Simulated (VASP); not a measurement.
# Ta (Im-3m) in VASP: single point with PBE

Aim: the single point of Ta with PBE.

Program: VASP 6.6.1. These are calculated values, not measurements. Logs are shortened: lines on timing, memory, paths and dates and some standing lists are left out, and cuts for length are marked.

## Step 1: The cell of the first run

The structure is cubic, space group Im-3m (No. 229). Conventional cell: a = 3.319 Å, b = 3.319 Å, c = 3.319 Å, α = 90.00°, β = 90.00°, γ = 90.00°. Ta (site symmetry m-3m) has 14 Ta at 2.87 to 3.32 Å within 3.8 Å.

## Step 2: Single point, PBE

The input, INCAR:

```
  PREC = Accurate
  ENCUT = 500
  EDIFF = 1E-6
  ISMEAR = 0
  SIGMA = 0.1
  LREAL = False
  LASPH = True
  NELM = 120
  ALGO = Normal
  ISIF = 2
  LWAVE = False
  LCHARG = False
  GGA = PE
  NBANDS = 12
  GGA_COMPAT = False
```

The input, KPOINTS:

```
regular mesh
0
Gamma
  18 18 18
```

The input, POSCAR:

```
Ta
1.0
   -1.6594715846      1.6594715846      1.6594715846
    1.6594715846     -1.6594715846      1.6594715846
    1.6594715846      1.6594715846     -1.6594715846
Ta
1
Direct
    0.0000000000      0.0000000000      0.0000000000
```

Potentials or basis: VASP PAW PBE potentials, release 64 (Ta_pv).

The run is started by

```bash
> cat potpaw_PBE.64/Ta_pv/POTCAR > POTCAR
> mpirun -np 1 vasp_std > vasp.out
```

OUTCAR:

```text
PREC = Accurate
   ENCUT = 500
   EDIFF = 1E-6
   ISMEAR = 0
   LREAL = False
   LASPH = True
   NELM = 120
   ISIF = 2
   GGA = PE

 ion  position               nearest neighbor table
   1  0.000  0.000  0.000-

  LATTYP: Found a body centered cubic cell.
 ALAT       =     3.3189431692

  Lattice vectors:

 A1 = (  -1.6594715846,   1.6594715846,   1.6594715846)
 A2 = (   1.6594715846,  -1.6594715846,   1.6594715846)
 A3 = (   1.6594715846,   1.6594715846,  -1.6594715846)

Analysis of symmetry for initial positions (statically):
=====================================================================
 Subroutine PRICEL returns:
 Original cell was already a primitive cell.

 Routine SETGRP: Setting up the symmetry group for a
 body centered cubic supercell.

 Subroutine GETGRP returns: Found 48 space group operations
 (whereof 48 operations were pure point group operations)
 out of a pool of 48 trial point group operations.

The static configuration has the point symmetry O_h .

Analysis of symmetry for dynamics (positions and initial velocities):
=====================================================================
 Subroutine PRICEL returns:
 Original cell was already a primitive cell.

 Routine SETGRP: Setting up the symmetry group for a
 body centered cubic supercell.

 Subroutine GETGRP returns: Found 48 space group operations
 (whereof 48 operations were pure point group operations)
 out of a pool of 48 trial point group operations.

The dynamic configuration has the point symmetry O_h .

 Subroutine INISYM returns: Found 48 space group operations
 (whereof 48 operations are pure point group operations),
 and found     1 'primitive' translations

----------------------------------------------------------------------------------------

                                     Primitive cell

  volume of cell :      18.2797

  direct lattice vectors                    reciprocal lattice vectors
    -1.659471585  1.659471585  1.659471585     0.000000000  0.301300730  0.301300730
     1.659471585 -1.659471585  1.659471585     0.301300730  0.000000000  0.301300730
     1.659471585  1.659471585 -1.659471585     0.301300730  0.301300730  0.000000000

  length of vectors
     2.874289098  2.874289098  2.874289098     0.426103579  0.426103579  0.426103579

  position of ions in fractional coordinates (direct lattice)
     0.000000000  0.000000000  0.000000000

  ion indices of the primitive-cell ions
   primitive index   ion index
                 1           1

----------------------------------------------------------------------------------------

 KPOINTS: regular mesh

Automatic generation of k-mesh.
 Grid dimensions read from file:
 generate k-points for:   18   18   18

 Generating k-lattice:

  Cartesian coordinates                     Fractional coordinates (reciprocal lattice)
     0.000000000  0.016738929  0.016738929     0.055555556  0.000000000  0.000000000
     0.016738929  0.000000000  0.016738929     0.000000000  0.055555556  0.000000000
     0.016738929  0.016738929  0.000000000     0.000000000  0.000000000  0.055555556

  Length of vectors
     0.023672421  0.023672421  0.023672421

  Shift w.r.t. Gamma in fractional coordinates (k-lattice)
     0.000000000  0.000000000  0.000000000

 Subroutine IBZKPT returns following result:
 ===========================================

 Found    195 irreducible k-points:

 Following reciprocal coordinates:
            Coordinates               Weight
  0.000000  0.000000  0.000000      1.000000
  0.055556  0.000000  0.000000     12.000000
  0.111111  0.000000  0.000000     12.000000
  0.166667  0.000000  0.000000     12.000000
  0.222222  0.000000  0.000000     12.000000
  0.277778  0.000000  0.000000     12.000000
[... 16 lines left out ...]
  0.333333  0.111111 -0.000000     48.000000
  0.388889  0.111111  0.000000     48.000000
 [... further k-points ...]
   k-points           NKPTS =    195   k-points in BZ     NKDIM =    195   number of bands    NBANDS=     12
   number of dos      NEDOS =    301   number of ions     NIONS =      1
   total plane-waves  NPLWV =  13824
   dimension x,y,z NGX =    24 NGY =   24 NGZ =   24
   dimension x,y,z NGXF=    48 NGYF=   48 NGZF=   48
   ions per type =               1
   NGX,Y,Z   is equivalent  to a cutoff of  13.88, 13.88, 13.88 a.u.
   NGXF,Y,Z  is equivalent  to a cutoff of  27.76, 27.76, 27.76 a.u.
 SYSTEM =  unknown system
   PREC   = accura    normal or accurate (medium, high low for compatibility)
   ISTART =      0    job   : 0-new  1-cont  2-samecut
   ICHARG =      2    charge: 1-file 2-atom 10-const
   ISPIN  =      1    spin polarized calculation?
   LNONCOLLINEAR =      F non collinear calculations
   LSORBIT =      F    spin-orbit coupling
   LASPH  =      T    aspherical Exc in radial PAW
   ENCUT  =  500.0 eV  36.75 Ry    6.06 a.u.   5.24  5.24  5.24*2*pi/ulx,y,z
   NELM   =    120;   NELMIN=  2; NELMDL= -5     # of ELM steps
   EDIFF  = 0.1E-05   stopping-criterion for ELM
   LREAL  =      F    real-space projection
   EDIFFG = 0.1E-04   stopping-criterion for IOM
   NSW    =      0    number of steps for IOM
   IBRION =     -1    ionic relax: 0-MD 1-quasi-New 2-CG
   NFREE  =      0    steps in history (QN), initial steepest desc. (CG)
   ISIF   =      2    stress and relaxation
   ISYM   =      2    0-nonsym 1-usesym 2-fastsym
   POTIM  = 0.5000    time-step for ionic-motion
   TEBEG  =    0.0;   TEEND  =   0.0 temperature during run
   PSTRESS=    0.0 pullay stress
   NELECT =      11.0000    total number of electrons
   NUPDOWN=      -1.0000    fix difference up-down
   EMIN   =  10.00;   EMAX   =-10.00  energy-range for DOS
   EFERMI =   0.00;   METHOD = LEGACY
   ISMEAR =     0;   SIGMA  =   0.10  broadening in eV -4-tet -1-fermi 0-gaus
   EFERMI_NEDOS =   21; number of points for ismear=-14 and -15
   IALGO  =     38    algorithm
   IMIX   =      4    mixing-type and parameters
     AMIX     =   0.40;   BMIX     =  1.00
     AMIX_MAG =   1.60;   BMIX_MAG =  1.00
  volume/ion in A,a.u.               =      18.28       123.36
  Fermi-wavevector in a.u.,A,eV,Ry     =   1.382131  2.611849 25.991024  1.910286
  Thomas-Fermi vector in A             =   2.506851
   LORBIT       =      0    0 simple, 1 ext, 2 COOP (PROOUT), +10 PAW based schemes
   GGA     = PE    functional components
   LHFCALC =     F    Hartree Fock is set to
   AEXX    =    0.0000 exact exchange contribution
   IVDW    =     0    specifies the selected vdW correction
   LEPSILON=     F    determine dielectric tensor
   LRPA    =     F    only Hartree local field effects (RPA)
 non-spin polarized calculation
 Gauss-broadening in eV      SIGMA  =   0.10
  energy-cutoff  :      500.00
  volume of cell :       18.28
 maximum number of plane-waves:       478
 NGX is ok and might be reduce to    24

 number of electron      11.0000001 magnetization

 Free energy of the ion-electron system (eV)
  ---------------------------------------------------
  ext. energy  EPLUGINS =         0.00000000
  ---------------------------------------------------
  free energy    TOTEN  =       -11.81619823 eV

  energy without entropy =      -11.81011115  energy(sigma->0) =      -11.81315469

 E-fermi :   5.3772     XC(G=0): -12.5426

 val. band max:        5.3564436197   @ k =   0.1111   0.1111   0.0000
 cond. band min:       5.3794503851   @ k =   0.3333   0.1667   0.0556
 fundamental gap:      0.0230067654
 Fermi energy:         5.3771975278

 k-point     1 :       0.0000    0.0000    0.0000
  band No.  band energies     occupation
      1     -27.7621      2.00000
      2     -27.7621      2.00000
      3     -27.7621      2.00000
      4      -2.4923      2.00000
      5       6.1022      0.00000
      6       6.1022      0.00000
      7       6.1022      0.00000
      8       9.3230      0.00000
      9       9.3230      0.00000
     10      20.0152      0.00000
     11      20.3081      0.00000
     12      20.3081      0.00000

 k-point     2 :       0.0556    0.0000    0.0000
  band No.  band energies     occupation
      1     -27.7987      2.00000
      2     -27.7734      2.00000
      3     -27.7623      2.00000
      4      -2.3563      2.00000
      5       6.0135      0.00000
      6       6.0773      0.00000
      7       6.2349      0.00000
      8       9.1776      0.00000
      9       9.3232      0.00000
     10      20.0154      0.00000
     11      20.4309      0.00000
     12      20.5468      0.00000

 k-point     3 :       0.1111    0.0000    0.0000
  band No.  band energies     occupation
      1     -27.9031      2.00000
      2     -27.8058      2.00000
      3     -27.7628      2.00000
      4      -1.9621      2.00000
      5       5.7692      0.00000
      6       5.9719      0.00000
      7       6.6289      0.00000
      8       8.8719      0.00000
      9       9.3312      0.00000
     10      20.0148      0.00000
     11      20.7384      0.00000
     12      21.2395      0.00000

 k-point     4 :       0.1667    0.0000    0.0000
  band No.  band energies     occupation
      1     -28.0597      2.00000
      2     -27.8551      2.00000
      3     -27.7637      2.00000
      4      -1.3529      2.00000
      5       5.4223      0.52318
      6       5.7351      0.00000
      7       7.2720      0.00000
      8       8.6591      0.00000
      9       9.3652      0.00000
     10      20.0141      0.00000
     11      20.9981      0.00000
     12      22.3265      0.00000

 k-point     5 :       0.2222    0.0000    0.0000
  band No.  band energies     occupation
      1     -28.2468      2.00000
      2     -27.9149      2.00000
      3     -27.7647      2.00000
      4      -0.6098      2.00000
      5       5.0337      2.00000
      6       5.4187      0.55695
      7       8.1420      0.00000
      8       8.6691      0.00000
      9       9.4448      0.00000
     10      20.0125      0.00000
     11      20.7853      0.00000
     12      22.4346      0.00000
[... 228 lines left out ...]
      1     -28.4659      2.00000
      2     -27.9883      2.00000
      3     -27.8111      2.00000
      4       0.4780      2.00000
      5       4.6265      2.00000
      6       4.9215      2.00000
      7       8.4894      0.00000
      8       9.7314      0.00000
      9       9.9181      0.00000
     10      19.9263      0.00000
     11      20.0744      0.00000
     12      21.5143      0.00000

 k-point    22 :       0.2778    0.1111    0.0000
  band No.  band energies     occupation
      1     -28.6155      2.00000
      2     -28.0587      2.00000
      3     -27.8143      2.00000
      4       1.0652      2.00000
      5       4.3306      2.00000
      6       4.9889      2.00000
      7       8.7558      0.00000
      8      10.0348      0.00000
      9      10.9415      0.00000
     10      18.7742      0.00000
     11      19.9948      0.00000
     12      20.2292      0.00000

 k-point    23 :       0.3333    0.1111   -0.0000
  band No.  band energies     occupation
      1     -28.7343      2.00000
      2     -28.1166      2.00000
      3     -27.8164      2.00000
      4       1.3597      2.00000
      5       4.1165      2.00000
      6       5.4172      0.57158
      7       9.0040      0.00000
      8      10.1548      0.00000
      9      12.1408      0.00000
     10      17.6298      0.00000
     11      18.9842      0.00000
     12      20.0252      0.00000

 k-point    24 :       0.3889    0.1111    0.0000
  band No.  band energies     occupation
      1     -28.8105      2.00000
      2     -28.1544      2.00000
      3     -27.8177      2.00000
      4       1.4390      2.00000
      5       3.9849      2.00000
      6       5.9835      0.00000
      7       9.0689      0.00000
      8      10.3359      0.00000
      9      13.1221      0.00000
     10      16.6494      0.00000
     11      18.2631      0.00000
     12      20.0224      0.00000

 [... further k-points ...]

------------------------ aborting loop because EDIFF is reached ----------------------------------------

  FORCE on cell =-STRESS in cart. coord.  units (eV):
  Direction    XX          YY          ZZ          XY          YZ          ZX
  --------------------------------------------------------------------------------------
  -------------------------------------------------------------------------------------
  Total        0.0073669      0.0073669      0.0073669     -0.0000000     -0.0000000      0.0000000
  in kB        0.6456901      0.6456901      0.6456901     -0.0000000     -0.0000000      0.0000000
  external PRESSURE =       0.6456901 kB  Pullay stress =       0.0000000 kB

 VOLUME and BASIS-vectors are now :
 -----------------------------------------------------------------------------
  energy-cutoff  :      500.00
  volume of cell :       18.28
      direct lattice vectors                 reciprocal lattice vectors
    -1.659471585  1.659471585  1.659471585     0.000000000  0.301300730  0.301300730
     1.659471585 -1.659471585  1.659471585     0.301300730  0.000000000  0.301300730
     1.659471585  1.659471585 -1.659471585     0.301300730  0.301300730  0.000000000

 POSITION                                       TOTAL-FORCE (eV/Angst)
 -----------------------------------------------------------------------------------
      0.00000      0.00000      0.00000        -0.000000     -0.000000     -0.000000
 -----------------------------------------------------------------------------------
    total drift:                                0.000000      0.000000     -0.000000

  FREE ENERGIE OF THE ION-ELECTRON SYSTEM (eV)
  ---------------------------------------------------
  free  energy   TOTEN  =       -11.8161982349 eV

  energy  without entropy=      -11.8101111491  energy(sigma->0) =      -11.81315469
```

Run time: 38 s. Hardware: 1 thread of Intel Xeon 8259CL, shared host; peak memory 0.17 GiB.

Results:

| Property | Result |
| --- | --- |
| Free energy | -11.8162 eV |
| Pressure | 0.1 GPa |
| Band gap on the k mesh | zero (an odd number of electrons rules out a gap without spin polarisation) |

Caveat: spin-orbit coupling is left out, which moves the levels of the heavy elements.

The gap in the log of VASP goes by the Fermi energy; the results here count the filled bands.